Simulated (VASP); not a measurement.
# Ge in VASP: a series of runs

Ge is run at these levels: r2SCAN, PBE; tasks: single point.

All numbers are computed with VASP 6.6.1; they aren't measurements. Logs are shortened: lines on timing, memory, paths and dates and some standing lists are left out, and cuts for length are marked.

**1. The cell of the first run**

Symmetry: Fm-3m, No. 225, cubic system. The conventional cell has a = 4.271 Å, b = 4.271 Å, c = 4.271 Å, α = 90.00°, β = 90.00°, γ = 90.00°. Ge (site symmetry m-3m) has 12 Ge at 3.02 Å within 4.0 Å.

This isn't the form of Ge at room conditions, which is diamond.

**2. Single point, r2SCAN (strained)**

Contents of POSCAR:

```
Ge
1.0
    0.0000000000      2.1356274079      2.1356274079
    2.1356274079      0.0000000000      2.1356274079
    2.1356274079      2.1356274079      0.0000000000
Ge
1
Direct
    0.0000000000      0.0000000000      0.0000000000
```

Contents of INCAR.step1:

```
PREC     = Accurate       # precision mode
ENCUT    = 520            # plane-wave cutoff, eV
ISMEAR   = 0              # smearing method
SIGMA    = 0.1            # smearing width, eV
LREAL    = False          # projectors in reciprocal space
LASPH    = True           # aspherical terms in the spheres
NELM     = 80             # most SCF steps
NBANDS   = 13             # bands
GGA      = PE             # functional
ALGO     = Normal         # electronic algorithm
EDIFF    = 1E-4           # SCF threshold, eV
LWAVE    = True           # write WAVECAR
LCHARG   = False          # write CHGCAR
```

Contents of INCAR.step2:

```
PREC     = Accurate       # precision mode
ENCUT    = 520            # plane-wave cutoff, eV
EDIFF    = 1E-6           # SCF threshold, eV
ISMEAR   = 0              # smearing method
SIGMA    = 0.1            # smearing width, eV
LREAL    = False          # projectors in reciprocal space
LASPH    = True           # aspherical terms in the spheres
NELM     = 80             # most SCF steps
ALGO     = Normal         # electronic algorithm
ISIF     = 2              # what is computed and relaxed
LWAVE    = False          # write WAVECAR
LCHARG   = False          # write CHGCAR
METAGGA  = R2SCAN         # meta-GGA
LMIXTAU  = True         
NBANDS   = 13             # bands
ISTART   = 1
```

Contents of KPOINTS:

```
regular mesh
0
Gamma
  18 18 18
```

Potentials or basis: VASP PAW PBE potentials, release 64 (Ge_d).

Launch:

```bash
$ cat potpaw_PBE.64/Ge_d/POTCAR > POTCAR
$ cp INCAR.step1 INCAR
$ mpirun -np 1 vasp_std > vasp.out
$ cp INCAR.step2 INCAR
$ mpirun -np 1 vasp_std > vasp.out
```

OUTCAR:

```text
PREC = Accurate
   ENCUT = 520
   EDIFF = 1E-6
   ISMEAR = 0
   LREAL = False
   LASPH = True
   NELM = 80
   ISIF = 2
   METAGGA = R2SCAN
   ISTART = 1

 ion  position               nearest neighbor table
   1  0.000  0.000  0.000-

  LATTYP: Found a face centered cubic cell.
 ALAT       =     4.2712548158

  Lattice vectors:

 A1 = (   0.0000000000,   2.1356274079,   2.1356274079)
 A2 = (   2.1356274079,   0.0000000000,   2.1356274079)
 A3 = (   2.1356274079,   2.1356274079,   0.0000000000)

Analysis of symmetry for initial positions (statically):
=====================================================================
 Subroutine PRICEL returns:
 Original cell was already a primitive cell.

 Routine SETGRP: Setting up the symmetry group for a
 face centered cubic supercell.

 Subroutine GETGRP returns: Found 48 space group operations
 (whereof 48 operations were pure point group operations)
 out of a pool of 48 trial point group operations.

The static configuration has the point symmetry O_h .

Analysis of symmetry for dynamics (positions and initial velocities):
=====================================================================
 Subroutine PRICEL returns:
 Original cell was already a primitive cell.

 Routine SETGRP: Setting up the symmetry group for a
 face centered cubic supercell.

 Subroutine GETGRP returns: Found 48 space group operations
 (whereof 48 operations were pure point group operations)
 out of a pool of 48 trial point group operations.

The dynamic configuration has the point symmetry O_h .

 Subroutine INISYM returns: Found 48 space group operations
 (whereof 48 operations are pure point group operations),
 and found     1 'primitive' translations

----------------------------------------------------------------------------------------

                                     Primitive cell

  volume of cell :      19.4808

  direct lattice vectors                    reciprocal lattice vectors
     0.000000000  2.135627408  2.135627408    -0.234123236  0.234123236  0.234123236
     2.135627408  0.000000000  2.135627408     0.234123236 -0.234123236  0.234123236
     2.135627408  2.135627408  0.000000000     0.234123236  0.234123236 -0.234123236

  length of vectors
     3.020233244  3.020233244  3.020233244     0.405513340  0.405513340  0.405513340

  position of ions in fractional coordinates (direct lattice)
     0.000000000  0.000000000  0.000000000

  ion indices of the primitive-cell ions
   primitive index   ion index
                 1           1

----------------------------------------------------------------------------------------

 KPOINTS: regular mesh

Automatic generation of k-mesh.
 Grid dimensions read from file:
 generate k-points for:   18   18   18

 Generating k-lattice:

  Cartesian coordinates                     Fractional coordinates (reciprocal lattice)
    -0.013006846  0.013006846  0.013006846     0.055555556  0.000000000  0.000000000
     0.013006846 -0.013006846  0.013006846     0.000000000  0.055555556  0.000000000
     0.013006846  0.013006846 -0.013006846     0.000000000  0.000000000  0.055555556

  Length of vectors
     0.022528519  0.022528519  0.022528519

  Shift w.r.t. Gamma in fractional coordinates (k-lattice)
     0.000000000  0.000000000  0.000000000

 Subroutine IBZKPT returns following result:
 ===========================================

 Found    195 irreducible k-points:

 Following reciprocal coordinates:
            Coordinates               Weight
  0.000000  0.000000  0.000000      1.000000
  0.055556  0.000000  0.000000      8.000000
  0.111111  0.000000  0.000000      8.000000
  0.166667  0.000000  0.000000      8.000000
  0.222222  0.000000  0.000000      8.000000
  0.277778  0.000000  0.000000      8.000000
[... 16 lines left out ...]
 -0.277778  0.055556  0.000000     24.000000
 -0.222222  0.055556  0.000000     24.000000
 [... further k-points ...]
   k-points           NKPTS =    195   k-points in BZ     NKDIM =    195   number of bands    NBANDS=     13
   number of dos      NEDOS =    301   number of ions     NIONS =      1
   total plane-waves  NPLWV =  13824
   dimension x,y,z NGX =    24 NGY =   24 NGZ =   24
   dimension x,y,z NGXF=    48 NGYF=   48 NGZF=   48
   ions per type =               1
   NGX,Y,Z   is equivalent  to a cutoff of  13.21, 13.21, 13.21 a.u.
   NGXF,Y,Z  is equivalent  to a cutoff of  26.42, 26.42, 26.42 a.u.
 SYSTEM =  unknown system
   PREC   = accura    normal or accurate (medium, high low for compatibility)
   ISTART =      1    job   : 0-new  1-cont  2-samecut
   ICHARG =      0    charge: 1-file 2-atom 10-const
   ISPIN  =      1    spin polarized calculation?
   LNONCOLLINEAR =      F non collinear calculations
   LSORBIT =      F    spin-orbit coupling
   LASPH  =      T    aspherical Exc in radial PAW
   ENCUT  =  520.0 eV  38.22 Ry    6.18 a.u.   5.62  5.62  5.62*2*pi/ulx,y,z
   NELM   =     80;   NELMIN=  2; NELMDL=  0     # of ELM steps
   EDIFF  = 0.1E-05   stopping-criterion for ELM
   LREAL  =      F    real-space projection
   EDIFFG = 0.1E-04   stopping-criterion for IOM
   NSW    =      0    number of steps for IOM
   IBRION =     -1    ionic relax: 0-MD 1-quasi-New 2-CG
   NFREE  =      0    steps in history (QN), initial steepest desc. (CG)
   ISIF   =      2    stress and relaxation
   ISYM   =      2    0-nonsym 1-usesym 2-fastsym
   POTIM  = 0.5000    time-step for ionic-motion
   TEBEG  =    0.0;   TEEND  =   0.0 temperature during run
   PSTRESS=    0.0 pullay stress
   NELECT =      14.0000    total number of electrons
   NUPDOWN=      -1.0000    fix difference up-down
   EMIN   =  10.00;   EMAX   =-10.00  energy-range for DOS
   EFERMI =   0.00;   METHOD = LEGACY
   ISMEAR =     0;   SIGMA  =   0.10  broadening in eV -4-tet -1-fermi 0-gaus
   EFERMI_NEDOS =   21; number of points for ismear=-14 and -15
   IALGO  =     38    algorithm
   IMIX   =      4    mixing-type and parameters
     AMIX     =   0.40;   BMIX     =  1.00
     AMIX_MAG =   1.60;   BMIX_MAG =  1.00
  volume/ion in A,a.u.               =      19.48       131.46
  Fermi-wavevector in a.u.,A,eV,Ry     =   1.466387  2.771070 29.256495  2.150292
  Thomas-Fermi vector in A             =   2.582131
   LORBIT       =      0    0 simple, 1 ext, 2 COOP (PROOUT), +10 PAW based schemes
   METAGGA = R2SCAN    functional components
   LHFCALC =     F    Hartree Fock is set to
   AEXX    =    0.0000 exact exchange contribution
   IVDW    =     0    specifies the selected vdW correction
   LEPSILON=     F    determine dielectric tensor
   LRPA    =     F    only Hartree local field effects (RPA)
 non-spin polarized calculation
 Gauss-broadening in eV      SIGMA  =   0.10
  energy-cutoff  :      520.00
  volume of cell :       19.48
 maximum number of plane-waves:       544
   NGX = 11   NGY = 11   NGZ = 11

 number of electron      14.0000012 magnetization

 Free energy of the ion-electron system (eV)
  ---------------------------------------------------
  ext. energy  EPLUGINS =         0.00000000
  ---------------------------------------------------
  free energy    TOTEN  =       -13.29236585 eV

  energy without entropy =      -13.28936913  energy(sigma->0) =      -13.29086749

 E-fermi :   6.3766     XC(G=0): -12.2747

 val. band max:        6.3652752012   @ k =  -0.2222   0.1667   0.0556
 cond. band min:       6.3895557493   @ k =  -0.4444   0.3333   0.1667
 fundamental gap:      0.0242805480
 Fermi energy:         6.3765707602

 k-point     1 :       0.0000    0.0000    0.0000
  band No.  band energies     occupation
      1     -19.1203      2.00000
      2     -19.1203      2.00000
      3     -19.1202      2.00000
      4     -19.0722      2.00000
      5     -19.0722      2.00000
      6      -7.2507      2.00000
      7      15.5326      0.00000
      8      15.5328      0.00000
      9      15.5328      0.00000
     10      20.8911      0.00000
     11      20.8911      0.00000
     12      20.8912      0.00000
     13      22.1979      0.00000

 k-point     2 :       0.0556    0.0000    0.0000
  band No.  band energies     occupation
      1     -19.1202      2.00000
      2     -19.1186      2.00000
      3     -19.1186      2.00000
      4     -19.0723      2.00000
      5     -19.0723      2.00000
      6      -7.1712      2.00000
      7      14.7232      0.00000
      8      15.4068      0.00000
      9      15.4070      0.00000
     10      20.3208      0.00000
     11      21.1125      0.00000
     12      21.1126      0.00000
     13      23.4474      0.00000

 k-point     3 :       0.1111    0.0000    0.0000
  band No.  band energies     occupation
      1     -19.1201      2.00000
      2     -19.1145      2.00000
      3     -19.1144      2.00000
      4     -19.0721      2.00000
      5     -19.0721      2.00000
      6      -6.9326      2.00000
      7      12.9053      0.00000
      8      15.0916      0.00000
      9      15.0918      0.00000
     10      19.7961      0.00000
     11      21.6617      0.00000
     12      21.6617      0.00000
     13      24.8960      0.00000
[... 305 lines left out ...]
 k-point    23 :      -0.2778    0.0556    0.0000
  band No.  band energies     occupation
      1     -19.1208      2.00000
      2     -19.1085      2.00000
      3     -19.1073      2.00000
      4     -19.0569      2.00000
      5     -19.0458      2.00000
      6      -4.9314      2.00000
      7       6.0028      2.00000
      8      12.6894      0.00000
      9      14.3479      0.00000
     10      19.4215      0.00000
     11      20.6161      0.00000
     12      20.6731      0.00000
     13      24.1760      0.00000

 k-point    24 :      -0.2222    0.0556    0.0000
  band No.  band energies     occupation
      1     -19.1208      2.00000
      2     -19.1064      2.00000
      3     -19.1058      2.00000
      4     -19.0675      2.00000
      5     -19.0554      2.00000
      6      -5.6906      2.00000
      7       8.0124      0.00000
      8      12.9493      0.00000
      9      14.7573      0.00000
     10      19.5196      0.00000
     11      21.2243      0.00000
     12      21.5663      0.00000
     13      24.5566      0.00000

 [... further k-points ...]

------------------------ aborting loop because EDIFF is reached ----------------------------------------

  FORCE on cell =-STRESS in cart. coord.  units (eV):
  Direction    XX          YY          ZZ          XY          YZ          ZX
  --------------------------------------------------------------------------------------
  -------------------------------------------------------------------------------------
  Total       -0.2124901     -0.2124901     -0.2124901     -0.0000000     -0.0000000     -0.0000000
  in kB      -17.4760343    -17.4760343    -17.4760343     -0.0000000     -0.0000000     -0.0000000
  external PRESSURE =     -17.4760343 kB  Pullay stress =       0.0000000 kB

 VOLUME and BASIS-vectors are now :
 -----------------------------------------------------------------------------
  energy-cutoff  :      520.00
  volume of cell :       19.48
      direct lattice vectors                 reciprocal lattice vectors
     0.000000000  2.135627408  2.135627408    -0.234123236  0.234123236  0.234123236
     2.135627408  0.000000000  2.135627408     0.234123236 -0.234123236  0.234123236
     2.135627408  2.135627408  0.000000000     0.234123236  0.234123236 -0.234123236

 POSITION                                       TOTAL-FORCE (eV/Angst)
 -----------------------------------------------------------------------------------
      0.00000      0.00000      0.00000         0.000000      0.000000      0.000000
 -----------------------------------------------------------------------------------
    total drift:                               -0.000000      0.000000     -0.000000

  FREE ENERGIE OF THE ION-ELECTRON SYSTEM (eV)
  ---------------------------------------------------
  free  energy   TOTEN  =       -13.2923658495 eV

  energy  without entropy=      -13.2893691290  energy(sigma->0) =      -13.29086749
```

Wall time 50 s (1 thread of Intel Xeon 6975P-C (Granite Rapids), shared host); peak memory 0.17 GiB.

What came out:

| Property | Result |
| --- | --- |
| Free energy | -13.2924 eV |
| Pressure | -1.7 GPa |
| Band gap on the k mesh | zero (bands 7 and 8 overlap by 11.55 eV) |

Caveat: the cell differs from its parent crystal (strained); the PAW data sets were made with another functional, which shifts forces and pressure a little.

(Part 1 of 2 ends here.)

The gap in the log of VASP goes by the Fermi energy; the results here count the filled bands.